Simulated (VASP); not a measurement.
Write the native input for VASP 6.6.1 that does the following.

| Property | Result |
| --- | --- |
| Task | single point |
| Functional | PBEsol |
| Potentials or basis | VASP PAW PBE potentials, release 64 (Ni_sv_GW, O) |
| Cutoff | 700 eV |
| k mesh | 11 × 11 × 6 |
| Occupations | fermi-dirac, width 0.05 eV |
| Spin | collinear spin, ferromagnetic start |
| Starting moments | [1.0, 0.0, 0.0] μB |
| Dipole correction | no |
| Further INCAR settings | ALGO = Normal; EDIFF = 1e-06; NBANDS = 26 |

The structure of NiO2 lies in POSCAR:

```
NiO2
1.0
    2.7799975281      0.0000000000      0.0000000000
   -1.3899987641      2.4075484819      0.0000000000
    0.0000000000      0.0000000000      4.5872769453
Ni O
1 2
Direct
    0.0000000000      0.0000000000      0.5000000000
    0.3333333333      0.6666666667      0.2939610000
    0.6666666667      0.3333333333      0.7060390000
```

One way to write it, as run:

INCAR

```
SYSTEM = NiO2
  PREC = Accurate
  ENCUT = 700
  EDIFF = 1E-6
  ISMEAR = -1
  SIGMA = 0.05
  LREAL = .FALSE.
  LASPH = .TRUE.
  NELM = 200
  ALGO = Normal
  ISIF = 2
  LWAVE = .FALSE.
  LCHARG = .FALSE.
  ISPIN = 2
  MAGMOM = 1 0 0
  LORBIT = 11
  LMAXMIX = 4
  GGA = PS
  NBANDS = 26
  GGA_COMPAT = .FALSE.
```

KPOINTS

```
Automatic mesh
0
G
  11 11 6
  0 0 0
```

Potentials or basis: VASP PAW PBE potentials, release 64 (Ni_sv_GW, O).

Launch:

```sh
$ cat potpaw_PBE.64/Ni_sv_GW/POTCAR potpaw_PBE.64/O/POTCAR > POTCAR
$ mpirun -np 1 vasp_std > vasp.out
```

Results of the run:

```
Pressure                                              : -0.8 GPa
Largest force                                         : 0.165 eV/Å
Band gap on the k mesh                                : 0.90 eV (least direct gap 1.18 eV)
Net moment                                            : 0.00 μB per cell
Valence electrons inside the program's atomic spheres : Ni 16.39; O 4.91
```

Caveat: the moments typed at the start vanished in this run; the PAW data sets were made with another functional, which shifts forces and pressure a little.

Wall time 3 min on 1 thread of Intel(R) Xeon(R) Platinum 8259CL CPU @ 2.50GHz (Skylake/Cascade Lake) (shared host), peak memory 0.3 GiB.
